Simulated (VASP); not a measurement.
# GaAs (I-4m2) in VASP: a series of runs

The runs below take GaAs through single point, with PBE.

All numbers are computed with VASP 6.6.1; they aren't measurements. Logs are shortened: lines on timing, memory, paths and dates and some standing lists are left out, and cuts for length are marked.

**1. The cell of the first run**

Symmetry: I-4m2, No. 119, tetragonal system. Conventional cell: a = 4.022 Å, b = 4.022 Å, c = 5.789 Å, α = 90.00°, β = 90.00°, γ = 90.00°. Within 3.3 Å of Ga (site symmetry -4m2) lie 4 As at 2.48 Å. As (site symmetry -4m2) has 4 Ga at 2.48 Å within 3.3 Å.

**2. Single point, PBE (strained cell)**

File INCAR:

```
SYSTEM = GaAs
PREC     = Accurate       ! precision mode
ENCUT    = 500            ! plane-wave cutoff, eV
EDIFF    = 1E-6           ! SCF threshold, eV
ISMEAR   = 0              ! smearing method
SIGMA    = 0.02           ! smearing width, eV
LREAL    = .False.        ! projectors in reciprocal space
LASPH    = .True.         ! aspherical terms in the spheres
NELM     = 120            ! most SCF steps
ALGO     = Normal         ! electronic algorithm
ISIF     = 2              ! what is computed and relaxed
LWAVE    = .False.        ! write WAVECAR
LCHARG   = .False.        ! write CHGCAR
GGA      = PE             ! functional
NBANDS   = 16             ! bands
GGA_COMPAT= .False.
```

File KPOINTS:

```
Automatic mesh
0
Gamma
  10 10 10
  0 0 0
```

File POSCAR:

```
GaAs
1.0
    0.0000000000      2.8438023897      2.8944927542
    2.8438023897      0.0000000000      2.8944927542
    2.8438023897      2.8438023897      0.0000000000
Ga As
1 1
Direct
    0.0000000000      0.0000000000      0.0000000000
    0.2500000000      0.2500000000      0.2500000000
```

Potentials or basis: VASP PAW PBE potentials, release 64 (Ga_d, As).

Launch:

```bash
$ cat potpaw_PBE.64/Ga_d/POTCAR potpaw_PBE.64/As/POTCAR > POTCAR
$ mpirun -np 1 vasp_std > vasp.out
```

OUTCAR:

```text
SYSTEM = GaAs
   PREC = Accurate
   ENCUT = 500
   EDIFF = 1E-6
   ISMEAR = 0
   LREAL = .False.
   LASPH = .True.
   NELM = 120
   ISIF = 2
   GGA = PE

 ion  position               nearest neighbor table
   1  0.000  0.000  0.000-   2 2.48   2 2.48   2 2.48   2 2.48
   2  0.250  0.250  0.250-   1 2.48   1 2.48   1 2.48   1 2.48

  LATTYP: Found a body centered tetragonal cell.
 ALAT       =     4.0217439082
 C/A-ratio  =     1.4394217137

  Lattice vectors:

 A1 = (  -2.8438023897,   0.0000000000,   2.8944927542)
 A2 = (   2.8438023897,   0.0000000000,   2.8944927542)
 A3 = (   0.0000000000,   2.8438023897,  -2.8944927542)

Analysis of symmetry for initial positions (statically):
=====================================================================
 Subroutine PRICEL returns:
 Original cell was already a primitive cell.

 Routine SETGRP: Setting up the symmetry group for a
 body centered tetragonal supercell.

 Subroutine GETGRP returns: Found  8 space group operations
 (whereof  8 operations were pure point group operations)
 out of a pool of 16 trial point group operations.

The static configuration has the point symmetry D_2d.

Analysis of symmetry for dynamics (positions and initial velocities):
=====================================================================
 Subroutine PRICEL returns:
 Original cell was already a primitive cell.

 Routine SETGRP: Setting up the symmetry group for a
 body centered tetragonal supercell.

 Subroutine GETGRP returns: Found  8 space group operations
 (whereof  8 operations were pure point group operations)
 out of a pool of 16 trial point group operations.

The dynamic configuration has the point symmetry D_2d.

 Subroutine INISYM returns: Found  8 space group operations
 (whereof  8 operations are pure point group operations),
 and found     1 'primitive' translations

----------------------------------------------------------------------------------------

                                     Primitive cell

  volume of cell :      46.8168

  direct lattice vectors                    reciprocal lattice vectors
     0.000000000  2.843802390  2.894492754    -0.175820937  0.175820937  0.172741839
     2.843802390  0.000000000  2.894492754     0.175820937 -0.175820937  0.172741839
     2.843802390  2.843802390  0.000000000     0.175820937  0.175820937 -0.172741839

  length of vectors
     4.057745721  4.057745721  4.021743908     0.302763516  0.302763516  0.302763516

  position of ions in fractional coordinates (direct lattice)
     0.000000000  0.000000000  0.000000000
     0.250000000  0.250000000  0.250000000

[... 78 lines left out ...]
   EDIFFG = 0.1E-04   stopping-criterion for IOM
   NSW    =      0    number of steps for IOM
   IBRION =     -1    ionic relax: 0-MD 1-quasi-New 2-CG
   NFREE  =      0    steps in history (QN), initial steepest desc. (CG)
   ISIF   =      2    stress and relaxation
   ISYM   =      2    0-nonsym 1-usesym 2-fastsym
   POTIM  = 0.5000    time-step for ionic-motion
   TEBEG  =    0.0;   TEEND  =   0.0 temperature during run
   PSTRESS=    0.0 pullay stress
   NELECT =      18.0000    total number of electrons
   NUPDOWN=      -1.0000    fix difference up-down
   EMIN   =  10.00;   EMAX   =-10.00  energy-range for DOS
   EFERMI =   0.00;   METHOD = LEGACY
   ISMEAR =     0;   SIGMA  =   0.02  broadening in eV -4-tet -1-fermi 0-gaus
   EFERMI_NEDOS =   21; number of points for ismear=-14 and -15
   IALGO  =     38    algorithm
   IMIX   =      4    mixing-type and parameters
     AMIX     =   0.40;   BMIX     =  1.00
     AMIX_MAG =   1.60;   BMIX_MAG =  1.00
  volume/ion in A,a.u.               =      23.41       157.97
  Fermi-wavevector in a.u.,A,eV,Ry     =   1.190415  2.249559 19.280667  1.417089
  Thomas-Fermi vector in A             =   2.326501
   LORBIT       =      0    0 simple, 1 ext, 2 COOP (PROOUT), +10 PAW based schemes
   GGA     = PE    functional components
   LHFCALC =     F    Hartree Fock is set to
   AEXX    =    0.0000 exact exchange contribution
   IVDW    =     0    specifies the selected vdW correction
   LEPSILON=     F    determine dielectric tensor
   LRPA    =     F    only Hartree local field effects (RPA)
 non-spin polarized calculation
 Gauss-broadening in eV      SIGMA  =   0.02
  energy-cutoff  :      500.00
  volume of cell :       46.82
 maximum number of plane-waves:      1227
 NGX is ok and might be reduce to    30

 number of electron      17.9999986 magnetization

 Free energy of the ion-electron system (eV)
  ---------------------------------------------------
  ext. energy  EPLUGINS =         0.00000000
  ---------------------------------------------------
  free energy    TOTEN  =        -8.27125006 eV

  energy without entropy =       -8.27125006  energy(sigma->0) =       -8.27125006

 E-fermi :   3.7474     XC(G=0):  -9.4293

 val. band max:        3.6367060258   @ k =   0.0000   0.0000   0.0000
 cond. band min:       3.8561359638   @ k =   0.0000   0.0000   0.0000
 fundamental gap:      0.2194299381
 Fermi energy:         3.7473592669

 k-point     1 :       0.0000    0.0000    0.0000
  band No.  band energies     occupation
      1     -11.1463      2.00000
      2     -11.1418      2.00000
      3     -11.1418      2.00000
      4     -11.0742      2.00000
      5     -11.0711      2.00000
      6      -8.8719      2.00000
[... 433 lines left out ...]
      3     -11.1092      2.00000
      4     -11.0851      2.00000
      5     -11.0663      2.00000
      6      -7.2589      2.00000
[... 8 lines left out ...]
     15      15.7809      0.00000
     16      16.1047      0.00000

 [... further k-points ...]

------------------------ aborting loop because EDIFF is reached ----------------------------------------

  FORCE on cell =-STRESS in cart. coord.  units (eV):
  Direction    XX          YY          ZZ          XY          YZ          ZX
  --------------------------------------------------------------------------------------
  -------------------------------------------------------------------------------------
  Total        0.3759262      0.3759262      0.0662813      0.0000000     -0.0000000      0.0000000
  in kB       12.8650622     12.8650622      2.2683007      0.0000000     -0.0000000      0.0000000
  external PRESSURE =       9.3328084 kB  Pullay stress =       0.0000000 kB

 VOLUME and BASIS-vectors are now :
 -----------------------------------------------------------------------------
  energy-cutoff  :      500.00
  volume of cell :       46.82
      direct lattice vectors                 reciprocal lattice vectors
     0.000000000  2.843802390  2.894492754    -0.175820937  0.175820937  0.172741839
     2.843802390  0.000000000  2.894492754     0.175820937 -0.175820937  0.172741839
     2.843802390  2.843802390  0.000000000     0.175820937  0.175820937 -0.172741839

 POSITION                                       TOTAL-FORCE (eV/Angst)
 -----------------------------------------------------------------------------------
      0.00000      0.00000      0.00000        -0.000000     -0.000000     -0.000000
      1.42190      1.42190      1.44725         0.000000      0.000000      0.000000
 -----------------------------------------------------------------------------------
    total drift:                                0.000001      0.000001     -0.000001

  FREE ENERGIE OF THE ION-ELECTRON SYSTEM (eV)
  ---------------------------------------------------
  free  energy   TOTEN  =        -8.2712500587 eV

  energy  without entropy=       -8.2712500587  energy(sigma->0) =       -8.27125006
```

OSZICAR:

```text
N       E                     dE             d eps       ncg     rms          rms(c)
DAV:   1     0.821430862988E+02    0.82143E+02   -0.87944E+03  3368   0.150E+03
DAV:   2    -0.195008639979E+01   -0.84093E+02   -0.80554E+02  3696   0.308E+02
DAV:   3    -0.832499275258E+01   -0.63749E+01   -0.63545E+01  3936   0.653E+01
DAV:   4    -0.842230379427E+01   -0.97311E-01   -0.97296E-01  4008   0.901E+00
DAV:   5    -0.842374434780E+01   -0.14406E-02   -0.14405E-02  4120   0.982E-01    0.279E+00
DAV:   6    -0.828744718882E+01    0.13630E+00   -0.21067E-01  5032   0.761E+00    0.168E+00
DAV:   7    -0.826987318486E+01    0.17574E-01   -0.59038E-02  4000   0.170E+00    0.556E-01
DAV:   8    -0.827073276510E+01   -0.85958E-03   -0.98317E-03  3984   0.110E+00    0.979E-02
DAV:   9    -0.827113131178E+01   -0.39855E-03   -0.92592E-04  4072   0.367E-01    0.519E-02
DAV:  10    -0.827119741146E+01   -0.66100E-04   -0.68583E-05  4520   0.789E-02    0.282E-02
DAV:  11    -0.827124973743E+01   -0.52326E-04   -0.74796E-05  3752   0.631E-02    0.349E-03
DAV:  12    -0.827125005866E+01   -0.32122E-06   -0.11022E-06  3336   0.143E-02
   1 F= -.82712501E+01 E0= -.82712501E+01  d E =-.275254E-17
```

It took 43 s on 1 thread of Intel Xeon 8481C, shared host; peak memory 0.22 GiB.

What came out:

```yaml
Free_energy: -8.2713 eV
Pressure: 0.9 GPa
Band_gap_on_the_k_mesh: 0.22 eV
```

Stress tensor (GPa, compression positive):
```
1.29 0.00 0.00
0.00 1.29 0.00
0.00 0.00 0.23
```

Caveat: the cell differs from its parent crystal (strained cell); semilocal functionals underestimate gaps, and a narrow one can read as zero.

**3. Single point, PBE**

File INCAR:

```
SYSTEM = GaAs
ALGO     = Normal         ! electronic algorithm
EDIFF    = 1E-6           ! SCF threshold, eV
ENCUT    = 500            ! plane-wave cutoff, eV
GGA      = PE             ! functional
GGA_COMPAT= .False.      
ISIF     = 2              ! what is computed and relaxed
ISMEAR   = 0              ! smearing method
LASPH    = .True.         ! aspherical terms in the spheres
LCHARG   = .True.         ! write CHGCAR
LELF     = .True.         ! ELF
LREAL    = .False.        ! projectors in reciprocal space
LVHAR    = .True.       
LWAVE    = .False.        ! write WAVECAR
NBANDS   = 16             ! bands
NELM     = 120            ! most SCF steps
PREC     = Accurate       ! precision mode
SIGMA    = 0.01           ! smearing width, eV
```

File KPOINTS:

```
k-points
0
Gamma
  10 10 10
  0 0 0
```

File POSCAR:

```
GaAs
1.0
    0.0000000000      2.8438023897      2.8964918280
    2.8438023897      0.0000000000      2.8964918280
    2.8438023897      2.8438023897      0.0000000000
Ga As
1 1
Direct
    0.0000000000      0.0000000000      0.0000000000
    0.2500000000      0.2500000000      0.2500000000
```

Potentials or basis: VASP PAW PBE potentials, release 64 (Ga_d, As).

Launch:

```bash
$ cat potpaw_PBE.64/Ga_d/POTCAR potpaw_PBE.64/As/POTCAR > POTCAR
$ mpirun -np 1 vasp_std > vasp.out
```

Run time: 57 s. Hardware: 1 thread of Intel Xeon 8481C, shared host; peak memory 0.22 GiB.

The run converged. Its results:

| Property | Result |
| --- | --- |
| Free energy | -8.2713 eV |
| Pressure | 0.9 GPa |
| Band gap on the k mesh | 0.21 eV |

Stress tensor (GPa, compression positive):
```
1.26 0.00 0.00
0.00 1.26 0.00
0.00 0.00 0.15
```

Levels at points of the mesh, in eV from the valence-band top:
| k point | band 7 | band 8 | band 9 | band 10 | band 11 | band 12 |
| --- | --- | --- | --- | --- | --- | --- |
| (0.00, 0.00, 0.00) | -0.11 | 0.00 | 0.00 | 0.21 | 3.67 | 3.67 |
| (0.50, 0.00, 0.00) | -6.48 | -1.20 | -1.05 | 0.86 | 4.53 | 4.65 |
| (0.50, 0.50, 0.00) | -6.76 | -2.51 | -2.51 | 1.57 | 1.75 | 9.84 |
| (0.50, 0.00, 0.50) | -6.65 | -2.63 | -2.62 | 1.46 | 1.58 | 9.78 |

Caveat: semilocal functionals underestimate gaps, and a narrow one can read as zero.
